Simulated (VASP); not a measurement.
# Co (P-1) in VASP: further runs, part 2 of 2

VASP 6.6.1. Earlier steps stand in the parts before.

## (5) Single point, PBE, collinear spin, ferromagnetic start

INCAR reads:

```
PREC     = Accurate       # precision mode
ENCUT    = 690            # plane-wave cutoff, eV
EDIFF    = 1E-6           # SCF threshold, eV
ISMEAR   = -1             # smearing method
SIGMA    = 0.05           # smearing width, eV
LREAL    = False          # projectors in reciprocal space
LASPH    = True           # aspherical terms in the spheres
NELM     = 200            # most SCF steps
ALGO     = Normal         # electronic algorithm
ISIF     = 2              # what is computed and relaxed
LWAVE    = False          # write WAVECAR
LCHARG   = True           # write CHGCAR
ISPIN    = 2              # spin polarisation
MAGMOM   = 4              # initial moments
LORBIT   = 11             # projections on sites
NUPDOWN  = 4.0            # fixed moment
LMAXMIX  = 4              # l up to which the mixer works
GGA      = PE             # functional
LELF     = True           # ELF
LVHAR    = True         
NBANDS   = 18             # bands
GGA_COMPAT= False
```

KPOINTS reads:

```
Automatic mesh
0
Gamma
  11 11 11
```

POSCAR reads:

```
Co
1.0
   -1.4145745000      1.3929095500      1.3921574700
    1.4429802800     -1.3751271500      1.4027808400
    1.4112696000      1.3718222500     -1.3743750600
Co
1
Direct
    0.0000000000      0.0000000000      0.0000000000
```

Potentials or basis: VASP PAW PBE potentials, release 64 (Co_sv).

On the command line:

```bash
> cat potpaw_PBE.64/Co_sv/POTCAR > POTCAR
> mpirun -np 1 vasp_std > vasp.out
```

OUTCAR:

```text
PREC = Accurate
   ENCUT = 690
   EDIFF = 1E-6
   ISMEAR = -1
   LREAL = False
   LASPH = True
   NELM = 200
   ISIF = 2
   ISPIN = 2
   LORBIT = 11
   NUPDOWN = 4.0
   GGA = PE

 ion  position               nearest neighbor table
   1  0.000  0.000  0.000-

  LATTYP: Found a triclinic cell.
 ALAT       =     6.1639271409
 B/A-ratio  =     0.6337387412
 C/A-ratio  =     0.3933743782
 COS(alpha) =     0.0005142480
 COS(beta)  =     0.2599597309
 COS(gamma) =     0.9471042428

  Lattice vectors:

 A1 = (  -0.0350155800,   5.5116812000,  -2.7593734900)
 A2 = (  -0.0317106800,   2.7469494000,  -2.7771559000)
 A3 = (  -1.4145745000,   1.3929095500,   1.3921574700)

Analysis of symmetry for initial positions (statically):
=====================================================================
 Subroutine PRICEL returns:
 Original cell was already a primitive cell.

 Routine SETGRP: Setting up the symmetry group for a
 triclinic supercell.

 Subroutine GETGRP returns: Found  2 space group operations
 (whereof  2 operations were pure point group operations)
 out of a pool of  2 trial point group operations.

The static configuration has the point symmetry S_2 .

Analysis of symmetry for dynamics (positions and initial velocities):
=====================================================================
 Subroutine PRICEL returns:
 Original cell was already a primitive cell.

 Routine SETGRP: Setting up the symmetry group for a
 triclinic supercell.

 Subroutine GETGRP returns: Found  2 space group operations
 (whereof  2 operations were pure point group operations)
 out of a pool of  2 trial point group operations.

The dynamic configuration has the point symmetry S_2 .

Analysis of structural, dynamic, and magnetic symmetry:
=====================================================================
 Subroutine PRICEL returns:
 Original cell was already a primitive cell.

 Routine SETGRP: Setting up the symmetry group for a
 triclinic supercell.

 Subroutine GETGRP returns: Found  2 space group operations
 (whereof  2 operations were pure point group operations)
 out of a pool of  2 trial point group operations.

The overall configuration has the point symmetry S_2 .

 Subroutine INISYM returns: Found  2 space group operations
 (whereof  2 operations are pure point group operations),
 and found     1 'primitive' translations

----------------------------------------------------------------------------------------

                                     Primitive cell

  volume of cell :      11.0262

  direct lattice vectors                    reciprocal lattice vectors
    -1.414574500  1.392909550  1.392157470    -0.003122163  0.359408250  0.355534697
     1.442980280 -1.375127150  1.402780840     0.346826794 -0.001864074  0.354276607
     1.411269600  1.371822250 -1.374375060     0.350832501  0.362155868 -0.005869779

  length of vectors
     2.424731006  2.437408635  2.400517647     0.505558067  0.495786461  0.504256652

  position of ions in fractional coordinates (direct lattice)
     0.000000000  0.000000000  0.000000000

  ion indices of the primitive-cell ions
[... 54 lines left out ...]
 -0.454545  0.181818 -0.000000      2.000000
 [... further k-points ...]
   k-points           NKPTS =    666   k-points in BZ     NKDIM =    666   number of bands    NBANDS=     18
   number of dos      NEDOS =    301   number of ions     NIONS =      1
   total plane-waves  NPLWV =  13824
   dimension x,y,z NGX =    24 NGY =   24 NGZ =   24
   dimension x,y,z NGXF=    48 NGYF=   48 NGZF=   48
   ions per type =               1
   NGX,Y,Z   is equivalent  to a cutoff of  16.46, 16.37, 16.62 a.u.
   NGXF,Y,Z  is equivalent  to a cutoff of  32.91, 32.74, 33.24 a.u.
 SYSTEM =  unknown system
   PREC   = accura    normal or accurate (medium, high low for compatibility)
   ISTART =      0    job   : 0-new  1-cont  2-samecut
   ICHARG =      2    charge: 1-file 2-atom 10-const
   ISPIN  =      2    spin polarized calculation?
   LNONCOLLINEAR =      F non collinear calculations
   LSORBIT =      F    spin-orbit coupling
   LASPH  =      T    aspherical Exc in radial PAW
   ENCUT  =  690.0 eV  50.71 Ry    7.12 a.u.   5.19  5.22  5.14*2*pi/ulx,y,z
   NELM   =    200;   NELMIN=  2; NELMDL= -5     # of ELM steps
   EDIFF  = 0.1E-05   stopping-criterion for ELM
   LREAL  =      F    real-space projection
   EDIFFG = 0.1E-04   stopping-criterion for IOM
   NSW    =      0    number of steps for IOM
   IBRION =     -1    ionic relax: 0-MD 1-quasi-New 2-CG
   NFREE  =      0    steps in history (QN), initial steepest desc. (CG)
   ISIF   =      2    stress and relaxation
   ISYM   =      2    0-nonsym 1-usesym 2-fastsym
   POTIM  = 0.5000    time-step for ionic-motion
   TEBEG  =    0.0;   TEEND  =   0.0 temperature during run
   PSTRESS=    0.0 pullay stress
   NELECT =      17.0000    total number of electrons
   NUPDOWN=       4.0000    fix difference up-down
   EMIN   =  10.00;   EMAX   =-10.00  energy-range for DOS
   EFERMI =   0.00;   METHOD = LEGACY
   ISMEAR =    -1;   SIGMA  =   0.05  broadening in eV -4-tet -1-fermi 0-gaus
   EFERMI_NEDOS =   21; number of points for ismear=-14 and -15
   IALGO  =     38    algorithm
   IMIX   =      4    mixing-type and parameters
     AMIX     =   0.40;   BMIX     =  1.00
     AMIX_MAG =   1.60;   BMIX_MAG =  1.00
  volume/ion in A,a.u.               =      11.03        74.41
  Fermi-wavevector in a.u.,A,eV,Ry     =   1.891253  3.573949 48.665809  3.576836
  Thomas-Fermi vector in A             =   2.932437
   LORBIT       =     11    0 simple, 1 ext, 2 COOP (PROOUT), +10 PAW based schemes
   GGA     = PE    functional components
   LHFCALC =     F    Hartree Fock is set to
   AEXX    =    0.0000 exact exchange contribution
   IVDW    =     0    specifies the selected vdW correction
   LEPSILON=     F    determine dielectric tensor
   LRPA    =     F    only Hartree local field effects (RPA)
 spin polarized calculation
  energy-cutoff  :      690.00
  volume of cell :       11.03
 maximum number of plane-waves:       468
 NGX is ok and might be reduce to    24

 number of electron      16.9999997 magnetization       3.9999999

 Free energy of the ion-electron system (eV)
  ---------------------------------------------------
  ext. energy  EPLUGINS =         0.00000000
  ---------------------------------------------------
  free energy    TOTEN  =        -1.29633072 eV

  energy without entropy =       -1.28358423  energy(sigma->0) =       -1.28995747

 E-fermi :  10.3165     XC(G=0): -13.9086

 val. band max:       20.1753524880   @ k =   0.4545   0.1818   0.2727
 cond. band min:      10.3178642092   @ k =   0.4545  -0.2727   0.1818
 fundamental gap:     -9.8574882788
 Fermi energy:        20.1763903650

 spin component 1

 k-point     1 :       0.0000    0.0000    0.0000
  band No.  band energies     occupation
      1     -86.6645      1.00000
      2     -49.6871      1.00000
      3     -49.6665      1.00000
      4     -49.6221      1.00000
      5       1.9843      1.00000
      6       7.0719      1.00000
[... 493 lines left out ...]
     17      49.0795      0.00000
     18      51.8756      0.00000

 [... further k-points ...]

 spin component 2

 k-point     1 :       0.0000    0.0000    0.0000
  band No.  band energies     occupation
      1     -82.8264      1.00000
      2     -45.9114      1.00000
      3     -45.8995      1.00000
      4     -45.8751      1.00000
      5       3.8337      1.00000
      6      10.2378      0.82837
[... 493 lines left out ...]
     17      51.0572      0.00000
     18      53.9339      0.00000

 [... further k-points ...]

------------------------ aborting loop because EDIFF is reached ----------------------------------------

  FORCE on cell =-STRESS in cart. coord.  units (eV):
  Direction    XX          YY          ZZ          XY          YZ          ZX
  --------------------------------------------------------------------------------------
  -------------------------------------------------------------------------------------
  Total        7.1679102      6.8332872      6.8933963     -0.0020650     -0.0218723     -0.0929709
  in kB     1041.5455824    992.9225993   1001.6568657     -0.3000531     -3.1781864    -13.5092980
  external PRESSURE =    1012.0416825 kB  Pullay stress =       0.0000000 kB

 VOLUME and BASIS-vectors are now :
 -----------------------------------------------------------------------------
  energy-cutoff  :      690.00
  volume of cell :       11.03
      direct lattice vectors                 reciprocal lattice vectors
    -1.414574500  1.392909550  1.392157470    -0.003122163  0.359408250  0.355534697
     1.442980280 -1.375127150  1.402780840     0.346826794 -0.001864074  0.354276607
     1.411269600  1.371822250 -1.374375060     0.350832501  0.362155868 -0.005869779

 POSITION                                       TOTAL-FORCE (eV/Angst)
 -----------------------------------------------------------------------------------
      0.00000      0.00000      0.00000         0.000000      0.000000      0.000000
 -----------------------------------------------------------------------------------
    total drift:                               -0.000000      0.000000      0.000000

  FREE ENERGIE OF THE ION-ELECTRON SYSTEM (eV)
  ---------------------------------------------------
  free  energy   TOTEN  =        -1.2963307175 eV

  energy  without entropy=       -1.2835842297  energy(sigma->0) =       -1.28995747

 total charge

# of ion       s       p       d       tot
------------------------------------------
    1        2.342   6.236   6.277  14.855

 magnetization (x)

# of ion       s       p       d       tot
------------------------------------------
    1        0.123   0.175   3.016   3.313
```

It took 2.3 min on 1 thread of Intel Xeon 6975P-C (Granite Rapids), shared host; peak memory 0.38 GiB.

What came out:

```
Free energy                                           : -1.2963 eV
Pressure                                              : 101.2 GPa
Net moment                                            : 4.00 μB per cell
Site moments                                          : Co +3.31 μB
Valence electrons inside the program's atomic spheres : Co 14.86
```

Caveat: the cell stands under pressure; the total moment is fixed, so each spin has its own Fermi level and the state may be an excited one.

## (6) Summary

| fixed moment (μB) | k mesh | smearing | pressure (GPa) | moment (μB) |
| --- | --- | --- | --- | --- |
| - | 10 × 9 × 10 | fermi-dirac 0.1 eV | 1.0 | 1.78 |
| 2.5 | 11 × 11 × 11 | fermi-dirac 0.05 eV | 16.6 | 2.50 |
| 0.5 | 11 × 11 × 11 | fermi-dirac 0.05 eV | -10.4 | 0.50 |
| 4.0 | 11 × 11 × 11 | fermi-dirac 0.05 eV | 101.2 | 4.00 |

Alike in all rows: task single point; level PBE; potentials or basis VASP PAW PBE potentials, release 64 (Co_sv); spin collinear, ferromagnetic start; cell as given; cutoff (eV) 690.

Caveats: the total moment is fixed, so each spin has its own Fermi level and the state may be an excited one (at least some runs); the cell stands under pressure (at least some runs); the stress differs along the axes, from -13 to -7 GPa (at least some runs).

Absolute energies hang on the potentials; compare differences alone.
